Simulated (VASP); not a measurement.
# In3Sb2As (P3m1) in VASP: a series of runs

Runs on In3Sb2As. Level: PBE. Tasks: single point.

Everything below comes from runs of VASP 6.6.1. Logs are shortened: lines on timing, memory, paths and dates and some standing lists are left out, and cuts for length are marked.

## 1. The cell of the first run

The structure is trigonal, space group P3m1 (No. 156). Conventional cell: a = 4.590 Å, b = 4.590 Å, c = 11.242 Å, α = 90.00°, β = 90.00°, γ = 120.00°. Within 3.5 Å of In (site symmetry 3m) lie 1 As at 2.68 Å and 3 Sb at 2.84 Å. In (site symmetry 3m) has 4 Sb at 2.84 to 2.86 Å within 3.7 Å. In (site symmetry 3m) has 3 As at 2.77 Å and 1 Sb at 2.88 Å within 3.6 Å. Sb (site symmetry 3m) has 4 In at 2.84 to 2.86 Å within 3.7 Å. Sb (site symmetry 3m) has 4 In at 2.84 to 2.88 Å within 3.7 Å. Within 3.5 Å of As (site symmetry 3m) lie 4 In at 2.68 to 2.77 Å.

## 2. Single point, PBE

The input, INCAR:

```
ALGO = Normal
EDIFF = 1E-6
ENCUT = 500
GGA = PE
GGA_COMPAT = False
ISIF = 2
ISMEAR = -1
LASPH = True
LCHARG = False
LREAL = False
LWAVE = False
NBANDS = 36
NELM = 120
PREC = Accurate
SIGMA = 0.1
```

The input, KPOINTS:

```
k-points
0
Gamma
  12 12 4
```

The input, POSCAR:

```
In3Sb2As
1.0
    4.5896861743      0.0000000000      0.0000000000
   -2.2948430871      3.9747848223      0.0000000000
    0.0000000000      0.0000000000     11.2418231000
In Sb As
3 2 1
Direct
    0.0000000000      0.0000000000      0.0121200000
    0.3333333333      0.6666666667      0.6672690000
    0.6666666667      0.3333333333      0.3211310000
    0.3333333333      0.6666666667      0.9217450000
    0.6666666667      0.3333333333      0.5770960000
    0.0000000000      0.0000000000      0.2506380000
```

Potentials or basis: VASP PAW PBE potentials, release 64 (In_d, Sb, As).

Started as:

```bash
> cat potpaw_PBE.64/In_d/POTCAR potpaw_PBE.64/Sb/POTCAR potpaw_PBE.64/As/POTCAR > POTCAR
> mpirun -np 1 vasp_std > vasp.out
```

OUTCAR:

```text
EDIFF = 1E-6
   ENCUT = 500
   GGA = PE
   ISIF = 2
   ISMEAR = -1
   LASPH = True
   LREAL = False
   NELM = 120
   PREC = Accurate

 ion  position               nearest neighbor table
   1  0.000  0.000  0.012-   6 2.68   4 2.84   4 2.84   4 2.84
   2  0.333  0.667  0.667-   5 2.84   5 2.84   5 2.84   4 2.86
   3  0.667  0.333  0.321-   6 2.77   6 2.77   6 2.77   5 2.88
   4  0.333  0.667  0.922-   1 2.84   1 2.84   1 2.84   2 2.86
   5  0.667  0.333  0.577-   2 2.84   2 2.84   2 2.84   3 2.88
   6  0.000  0.000  0.251-   1 2.68   3 2.77   3 2.77   3 2.77

  LATTYP: Found a hexagonal cell.
 ALAT       =     4.5896861743
 C/A-ratio  =     2.4493663996

  Lattice vectors:

 A1 = (   4.5896861743,   0.0000000000,   0.0000000000)
 A2 = (  -2.2948430871,   3.9747848223,   0.0000000000)
 A3 = (   0.0000000000,   0.0000000000,  11.2418231000)

Analysis of symmetry for initial positions (statically):
=====================================================================
 Subroutine PRICEL returns:
 Original cell was already a primitive cell.

 Routine SETGRP: Setting up the symmetry group for a
 hexagonal supercell.

 Subroutine GETGRP returns: Found  6 space group operations
 (whereof  6 operations were pure point group operations)
 out of a pool of 24 trial point group operations.

The static configuration has the point symmetry C_3v.

Analysis of symmetry for dynamics (positions and initial velocities):
=====================================================================
 Subroutine PRICEL returns:
 Original cell was already a primitive cell.

 Routine SETGRP: Setting up the symmetry group for a
 hexagonal supercell.

 Subroutine GETGRP returns: Found  6 space group operations
 (whereof  6 operations were pure point group operations)
 out of a pool of 24 trial point group operations.

The dynamic configuration has the point symmetry C_3v.

 Subroutine INISYM returns: Found  6 space group operations
 (whereof  6 operations are pure point group operations),
 and found     1 'primitive' translations

----------------------------------------------------------------------------------------

                                     Primitive cell

  volume of cell :     205.0847

  direct lattice vectors                    reciprocal lattice vectors
     4.589686174  0.000000000  0.000000000     0.217879821  0.125792973  0.000000000
    -2.294843087  3.974784822  0.000000000     0.000000000  0.251585946  0.000000000
     0.000000000  0.000000000 11.241823100     0.000000000  0.000000000  0.088953543

  length of vectors
     4.589686174  4.589686174 11.241823100     0.251585946  0.251585946  0.088953543

  position of ions in fractional coordinates (direct lattice)
     0.000000000  0.000000000  0.012120000
     0.333333333  0.666666667  0.667269000
     0.666666667  0.333333333  0.321131000
     0.333333333  0.666666667  0.921745000
     0.666666667  0.333333333  0.577096000
     0.000000000  0.000000000  0.250638000

  ion indices of the primitive-cell ions
   primitive index   ion index
                 1           1
                 2           2
                 3           3
                 4           4
                 5           5
                 6           6

----------------------------------------------------------------------------------------

 KPOINTS: k-points

Automatic generation of k-mesh.
 Grid dimensions read from file:
 generate k-points for:   12   12    4

 Generating k-lattice:

  Cartesian coordinates                     Fractional coordinates (reciprocal lattice)
     0.018156652  0.010482748  0.000000000     0.083333333 -0.000000000  0.000000000
     0.000000000  0.020965496  0.000000000     0.000000000  0.083333333  0.000000000
     0.000000000  0.000000000  0.022238386     0.000000000  0.000000000  0.250000000

  Length of vectors
     0.020965496  0.020965496  0.022238386

  Shift w.r.t. Gamma in fractional coordinates (k-lattice)
     0.000000000  0.000000000  0.000000000

 Subroutine IBZKPT returns following result:
 ===========================================

 Found     69 irreducible k-points:

 Following reciprocal coordinates:
            Coordinates               Weight
  0.000000  0.000000  0.000000      1.000000
  0.083333  0.000000  0.000000      6.000000
  0.166667  0.000000  0.000000      6.000000
  0.250000  0.000000  0.000000      6.000000
  0.333333  0.000000  0.000000      6.000000
  0.416667  0.000000  0.000000      6.000000
[... 16 lines left out ...]
  0.166667  0.000000  0.250000      6.000000
  0.000000  0.166667  0.250000      6.000000
 [... further k-points ...]
   k-points           NKPTS =     69   k-points in BZ     NKDIM =     69   number of bands    NBANDS=     36
   number of dos      NEDOS =    301   number of ions     NIONS =      6
   total plane-waves  NPLWV = 108864
   dimension x,y,z NGX =    36 NGY =   36 NGZ =   84
   dimension x,y,z NGXF=    72 NGYF=   72 NGZF=  168
   ions per type =               3   2   1
   NGX,Y,Z   is equivalent  to a cutoff of  13.04, 13.04, 12.42 a.u.
   NGXF,Y,Z  is equivalent  to a cutoff of  26.08, 26.08, 24.84 a.u.
 SYSTEM =  unknown system
   PREC   = accura    normal or accurate (medium, high low for compatibility)
   ISTART =      0    job   : 0-new  1-cont  2-samecut
   ICHARG =      2    charge: 1-file 2-atom 10-const
   ISPIN  =      1    spin polarized calculation?
   LNONCOLLINEAR =      F non collinear calculations
   LSORBIT =      F    spin-orbit coupling
   LASPH  =      T    aspherical Exc in radial PAW
   ENCUT  =  500.0 eV  36.75 Ry    6.06 a.u.   8.37  8.37 20.50*2*pi/ulx,y,z
   NELM   =    120;   NELMIN=  2; NELMDL= -5     # of ELM steps
   EDIFF  = 0.1E-05   stopping-criterion for ELM
   LREAL  =      F    real-space projection
   EDIFFG = 0.1E-04   stopping-criterion for IOM
   NSW    =      0    number of steps for IOM
   IBRION =     -1    ionic relax: 0-MD 1-quasi-New 2-CG
   NFREE  =      0    steps in history (QN), initial steepest desc. (CG)
   ISIF   =      2    stress and relaxation
   ISYM   =      2    0-nonsym 1-usesym 2-fastsym
   POTIM  = 0.5000    time-step for ionic-motion
   TEBEG  =    0.0;   TEEND  =   0.0 temperature during run
   PSTRESS=    0.0 pullay stress
   NELECT =      54.0000    total number of electrons
   NUPDOWN=      -1.0000    fix difference up-down
   EMIN   =  10.00;   EMAX   =-10.00  energy-range for DOS
   EFERMI =   0.00;   METHOD = LEGACY
   ISMEAR =    -1;   SIGMA  =   0.10  broadening in eV -4-tet -1-fermi 0-gaus
   EFERMI_NEDOS =   21; number of points for ismear=-14 and -15
   IALGO  =     38    algorithm
   IMIX   =      4    mixing-type and parameters
     AMIX     =   0.40;   BMIX     =  1.00
     AMIX_MAG =   1.60;   BMIX_MAG =  1.00
  volume/ion in A,a.u.               =      34.18       230.66
  Fermi-wavevector in a.u.,A,eV,Ry     =   1.049289  1.982868 14.980104  1.101007
  Thomas-Fermi vector in A             =   2.184245
   LORBIT       =      0    0 simple, 1 ext, 2 COOP (PROOUT), +10 PAW based schemes
   GGA     = PE    functional components
   LHFCALC =     F    Hartree Fock is set to
   AEXX    =    0.0000 exact exchange contribution
   IVDW    =     0    specifies the selected vdW correction
   LEPSILON=     F    determine dielectric tensor
   LRPA    =     F    only Hartree local field effects (RPA)
 non-spin polarized calculation
  energy-cutoff  :      500.00
  volume of cell :      205.08
 maximum number of plane-waves:      5291
 NGX is ok and might be reduce to    36

 number of electron      54.0000014 magnetization

 Free energy of the ion-electron system (eV)
  ---------------------------------------------------
  ext. energy  EPLUGINS =         0.00000000
  ---------------------------------------------------
  free energy    TOTEN  =       -21.50666380 eV

  energy without entropy =      -21.49568080  energy(sigma->0) =      -21.50117230

 E-fermi :   4.4072     XC(G=0):  -8.5120

 val. band max:        4.3521329293   @ k =   0.0000   0.0000   0.5000
 cond. band min:       4.5021209225   @ k =   0.0833   0.0000   0.0000
 fundamental gap:      0.1499879932
 Fermi energy:         4.4072316953

 k-point     1 :       0.0000    0.0000    0.0000
  band No.  band energies     occupation
      1     -10.3284      2.00000
      2     -10.2738      2.00000
      3     -10.2738      2.00000
      4     -10.2195      2.00000
      5     -10.2195      2.00000
      6     -10.1701      2.00000
[... 28 lines left out ...]
     35       8.2374      0.00000
     36       8.3046      0.00000

 k-point     2 :       0.0833    0.0000    0.0000
  band No.  band energies     occupation
      1     -10.3289      2.00000
      2     -10.2760      2.00000
      3     -10.2722      2.00000
      4     -10.2201      2.00000
      5     -10.2192      2.00000
      6     -10.1711      2.00000
[... 28 lines left out ...]
     35       8.2533      0.00000
     36       8.3007      0.00000

 k-point     3 :       0.1667    0.0000    0.0000
  band No.  band energies     occupation
      1     -10.3311      2.00000
      2     -10.2810      2.00000
      3     -10.2683      2.00000
      4     -10.2218      2.00000
      5     -10.2183      2.00000
      6     -10.1744      2.00000
[... 28 lines left out ...]
     35       8.3837      0.00000
     36       8.5442      0.00000
[... 742 lines left out ...]
 k-point    23 :       0.1667    0.0000    0.2500
  band No.  band energies     occupation
      1     -10.3311      2.00000
      2     -10.2810      2.00000
      3     -10.2683      2.00000
      4     -10.2218      2.00000
      5     -10.2183      2.00000
      6     -10.1740      2.00000
[... 28 lines left out ...]
     35       8.2877      0.00000
     36       8.7817      0.00000

 k-point    24 :       0.0000    0.1667    0.2500
  band No.  band energies     occupation
      1     -10.3311      2.00000
      2     -10.2810      2.00000
      3     -10.2682      2.00000
      4     -10.2218      2.00000
      5     -10.2183      2.00000
      6     -10.1738      2.00000
[... 28 lines left out ...]
     35       8.4520      0.00000
     36       8.4667      0.00000

 [... further k-points ...]

------------------------ aborting loop because EDIFF is reached ----------------------------------------

  FORCE on cell =-STRESS in cart. coord.  units (eV):
  Direction    XX          YY          ZZ          XY          YZ          ZX
  --------------------------------------------------------------------------------------
  -------------------------------------------------------------------------------------
  Total        0.0158437      0.0158437      0.0277430      0.0000000      0.0000000      0.0000000
  in kB        0.1237753      0.1237753      0.2167361      0.0000000      0.0000000      0.0000000
  external PRESSURE =       0.1547622 kB  Pullay stress =       0.0000000 kB

 VOLUME and BASIS-vectors are now :
 -----------------------------------------------------------------------------
  energy-cutoff  :      500.00
  volume of cell :      205.08
      direct lattice vectors                 reciprocal lattice vectors
     4.589686174  0.000000000  0.000000000     0.217879821  0.125792973  0.000000000
    -2.294843087  3.974784822  0.000000000     0.000000000  0.251585946  0.000000000
     0.000000000  0.000000000 11.241823100     0.000000000  0.000000000  0.088953543

 POSITION                                       TOTAL-FORCE (eV/Angst)
 -----------------------------------------------------------------------------------
      0.00000      0.00000      0.13625         0.000000      0.000000      0.003510
     -0.00000      2.64986      7.50132         0.000000     -0.000000      0.002434
      2.29484      1.32493      3.61010         0.000000      0.000000     -0.014356
     -0.00000      2.64986     10.36209        -0.000000      0.000000     -0.005546
      2.29484      1.32493      6.48761        -0.000000      0.000000      0.002960
      0.00000      0.00000      2.81763        -0.000000     -0.000000      0.010998
 -----------------------------------------------------------------------------------
    total drift:                               -0.000000      0.000000     -0.000211

  FREE ENERGIE OF THE ION-ELECTRON SYSTEM (eV)
  ---------------------------------------------------
  free  energy   TOTEN  =       -21.5066637952 eV

  energy  without entropy=      -21.4956807989  energy(sigma->0) =      -21.50117230
```

Wall time 9.5 min (1 thread of Oxide Virtual Turin-like, shared host); peak memory 0.58 GiB.

What came out:

- Free energy: -21.5067 eV
- Pressure: 0.0 GPa
- Largest force: 0.014 eV/Å
- Band gap on the k mesh: zero (bands 27 and 28 overlap by 0.03 eV)

Forces on the atoms (eV/Å):
```
In   0.000  0.000  0.004
In   0.000  0.000  0.002
In   0.000  0.000 -0.014
Sb   0.000  0.000 -0.006
Sb   0.000  0.000  0.003
As   0.000  0.000  0.011
```

Caveat: semilocal functionals underestimate gaps, and a narrow one can read as zero; spin-orbit coupling is left out, which moves the levels of the heavy elements.

## 3. Single point, PBE

The input, INCAR:

```
PREC = Accurate
ENCUT = 500
EDIFF = 1E-6
ISMEAR = -1
SIGMA = 0.15
LREAL = False
LASPH = True
NELM = 120
ALGO = Normal
ISIF = 2
LWAVE = False
LCHARG = False
GGA = PE
NBANDS = 36
GGA_COMPAT = False
```

The input, KPOINTS:

```
regular mesh
0
Gamma
  12 12 4
```

The input, POSCAR:

```
In3Sb2As
1.0
    4.5912149247      0.0000000000      0.0000000000
   -2.2956074623      3.9761087591      0.0000000000
    0.0000000000      0.0000000000     11.2448941935
In Sb As
3 2 1
Direct
    0.0000000000      0.0000000000      0.0125779936
    0.3333333333      0.6666666667      0.6672759342
    0.6666666667      0.3333333333      0.3205490836
    0.3333333333      0.6666666667      0.9217549669
    0.6666666667      0.3333333333      0.5768704102
    0.0000000000      0.0000000000      0.2509706114
```

Potentials or basis: VASP PAW PBE potentials, release 64 (In_d, Sb, As).

Started as:

```bash
> cat potpaw_PBE.64/In_d/POTCAR potpaw_PBE.64/Sb/POTCAR potpaw_PBE.64/As/POTCAR > POTCAR
> mpirun -np 1 vasp_std > vasp.out
```

Run time: 11 min. Hardware: 1 thread of Oxide Virtual Turin-like, shared host; peak memory 0.58 GiB.

It converged, with:

- Free energy: -21.5151 eV
- Pressure: 0.0 GPa
- Largest force: 0.007 eV/Å
- Band gap on the k mesh: zero (bands 27 and 28 overlap by 0.04 eV)

Forces on the atoms (eV/Å):
```
In   0.000  0.000 -0.007
In   0.000  0.000 -0.001
In   0.000  0.000  0.006
Sb   0.000  0.000  0.001
Sb   0.000  0.000  0.000
As   0.000  0.000  0.001
```

Levels at points of the mesh, in eV from the Fermi level:
```
           k point  band 23  band 24  band 25  band 26  band 27  band 28  band 29  band 30  band 31  band 32
(0.00, 0.00, 0.00)    -1.09    -0.70    -0.70    -0.28    -0.10    -0.10     0.42     0.84     3.02     3.02
(0.50, 0.00, 0.00)    -2.35    -2.25    -2.19    -1.55    -1.31     1.13     1.32     1.54     1.65     3.37
(0.00, 0.00, 0.50)    -1.31    -0.54    -0.54    -0.27    -0.27    -0.11     0.80     1.02     3.22     3.39
(0.50, 0.00, 0.50)    -2.65    -2.26    -1.86    -1.12    -1.06     0.27     1.35     1.66     2.45     2.65
```

Caveat: semilocal functionals underestimate gaps, and a narrow one can read as zero; spin-orbit coupling is left out, which moves the levels of the heavy elements.

The gap in the log of VASP goes by the Fermi energy; the results here count the filled bands.